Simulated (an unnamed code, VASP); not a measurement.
## One calculation of Cu3Mo, two programs

INCAR

```
PREC = Accurate
ENCUT = 600
EDIFF = 1E-6
ISMEAR = 0
SIGMA = 0.1
LREAL = False
LASPH = True
NELM = 80
ALGO = Normal
ISIF = 3
LWAVE = False
LCHARG = False
GGA = PE
IBRION = 2
NSW = 90
EDIFFG = -0.04
```

Contents of KPOINTS:

```
regular mesh
0
Gamma
  4 4 4
```

The input POSCAR:

```
Cu3Mo
1.0
    4.0494957200      0.0000000000      0.0000000000
    0.0000000000      4.0494957200      0.0000000000
    0.0000000000      0.0000000000      4.0494957200
Cu Mo
3 1
Direct
    0.0000000000      0.5000000000      0.5000000000
    0.5000000000      0.0000000000      0.5000000000
    0.5000000000      0.5000000000      0.0000000000
    0.0000000000      0.0000000000      0.0000000000
```

Input for the unnamed code:

```yaml
crystal:
  lattice:
    - [4.04949572, 0.0, 0.0]
    - [0.0, 4.04949572, 0.0]
    - [0.0, 0.0, 4.04949572]
  atoms:
    - { symbol: Cu, position: [0.0, 0.5, 0.5] }
    - { symbol: Cu, position: [0.5, 0.0, 0.5] }
    - { symbol: Cu, position: [0.5, 0.5, 0.0] }
    - { symbol: Mo, position: [0.0, 0.0, 0.0] }
basis:
  ecutwfc: 420
kpoints:
  mp_grid: { grid: [4, 4, 4] }
hamiltonian:
  xc: pbe
scf:
  occupations: { method: gaussian, width: 0.1 }
  lower_state_search: "off"
output:
  forces: true
  stress: true
  eigenvalues: true
relax:
  adjacent_minimum: "off"
  f_tol: 0.04
  max_steps: 70
  cell: { stress_tol: 0.4 }
```

Change from the starting cell: species swapped into the Nb3Si type (Pm-3m, No. 221).

Alike in both runs: task relaxation of cell and atoms; functional PBE; k mesh 4 × 4 × 4; occupations gaussian, width 0.1 eV; no spin polarisation.

```csv
,VASP,unnamed code
version,VASP 6.6.1,unnamed code
potentials or method,"VASP PAW PBE potentials, release 64 (Cu, Mo_sv), cutoff 600 eV","scalar-relativistic, plane waves, PAW"
valence electrons in the cell,47,71
```

The unnamed code gave:

* gap on the k mesh at the Fermi level, each at its own relaxed structure (eV): none
* relaxed volume (Å³/atom): 13.27
* relaxed cell length with the largest relative difference (Å): 3.758

What did VASP give for the same quantities?

gap on the k mesh at the Fermi level, each at its own relaxed structure (eV): none; relaxed volume (Å³/atom): 13.34; relaxed cell length with the largest relative difference (Å): 3.765.

A gap of «none» marks a metal or a gap that the smearing closes. VASP's potentials hold 47 valence electrons a cell and the unnamed code's 71, so a difference there can come from the potentials and not from the codes.

The k mesh is coarse, so the values compare programs but aren't converged. Noted on VASP's run: the volume moved by over 15 %.

How long it took:

|  | unnamed code | VASP |
| --- | --- | --- |
| wall time | 20 s | not given |
| run on | 1 thread | 1 core |
| processor | Arm Neoverse N1 | Intel Xeon 6975P-C (Granite Rapids) |
| launch command | `dft run input.yaml --threads 1 --pin off --max-ram 2560MiB --backend cpu --events-out ev --progress --plain --runs-dir out` | `mpirun -np 1 vasp_std > vasp.out` |

Each run was timed once on a shared host, so it is rough. The unnamed code's time covers its whole relaxation, of 6 steps. The unnamed code was a development build.
